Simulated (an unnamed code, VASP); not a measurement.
## W in VASP and in the unnamed code

The input INCAR:

```
SYSTEM = W
ALGO = Normal ; DIPOL = 0.5 0.5 0.500
EDIFF = 1E-6 ; ENCUT = 520
GGA = PE ; IDIPOL = 3
ISIF = 2 ; ISMEAR = -1
LASPH = .TRUE. ; LCHARG = .TRUE.
LDIPOL = .TRUE. ; LELF = .TRUE.
LREAL = .FALSE. ; LVACPOTAV = .TRUE.
LVHAR = .TRUE. ; LWAVE = .FALSE.
NBANDS = 43 ; NELM = 80
PREC = Accurate ; SIGMA = 0.08
```

The input KPOINTS:

```
k-points
0
G
  9 9 1
  0 0 0
```

POSCAR

```
W
1.0
    4.5020337152      0.0000000000      0.0000000000
   -2.2510168576      3.8988755660      0.0000000000
    0.0000000000      0.0000000000     19.6759000000
W
5
Direct
    0.8333333333      0.1666666667      0.4198109027
    0.1666666667      0.8333333333      0.4561351372
    0.5000000000      0.5000000000      0.4999999946
    0.8333333333      0.1666666667      0.5438648734
    0.1666666667      0.8333333333      0.5801890921
```

Input for the unnamed code:

```yaml
crystal:
  lattice:
    - [4.5020337152, 0.0, 0.0]
    - [-2.2510168576, 3.898875566, 0.0]
    - [0.0, 0.0, 19.6759]
  atoms:
    - { symbol: W, position: [0.8333333333, 0.1666666667, 0.4198109027] }
    - { symbol: W, position: [0.1666666667, 0.8333333333, 0.4561351372] }
    - { symbol: W, position: [0.5, 0.5, 0.4999999946] }
    - { symbol: W, position: [0.8333333333, 0.1666666667, 0.5438648734] }
    - { symbol: W, position: [0.1666666667, 0.8333333333, 0.5801890921] }
  periodic: [true, true, false]
kpoints:
  mp_grid: { grid: [9, 9, 1] }
scf:
  occupations: { method: fermi_dirac, width: 0.08 }
hamiltonian:
  xc: pbe
  pseudopotentials: { kind: paw }
output:
  forces: true
  stress: true
  eigenvalues: true
```

Alike in both runs: task single point; functional PBE; k mesh 9 × 9 × 1; occupations fermi-dirac, width 0.08 eV; no spin polarisation.

|  | VASP | unnamed code |
| --- | --- | --- |
| version | VASP 6.6.1 | unnamed code |
| potentials or method | VASP PAW PBE potentials, release 64 (W_sv) | PAW with the unnamed code's default frozen-core files, scalar-relativistic |
| plane-wave cutoff (eV) | 520 | 420 |
| valence electrons in the cell | 70 | 70 |

VASP gave:

* rms of the force components (eV/Å): 0.047

Question: Estimate the unnamed code's values.

Answer: rms of the force components (eV/Å): 0.003.

Atom by atom the forces differ by 0.045 eV/Å (rms over components). The unnamed code's warnings: slab cell height set.

Neither program's run includes spin-orbit coupling.

How long it took:

|  | VASP | unnamed code |
| --- | --- | --- |
| wall time | not given | 3.9 s |
| run on | 1 core | 2 threads |
| processor | Intel Xeon Platinum 8375C (Ice Lake) | AMD EPYC 9R45 (Zen 5) |
| launch command | `mpirun -np 1 vasp_std > vasp.out` | `dft run input.yaml --threads 2 --pin off --max-ram 4096MiB --backend cpu --events-out ev --progress --plain --runs-dir out` |

Each run was timed once on a host shared with other jobs, which can slow it. A time includes anything else that the run computed. The unnamed code was a development build. These times show the scale of the cost.
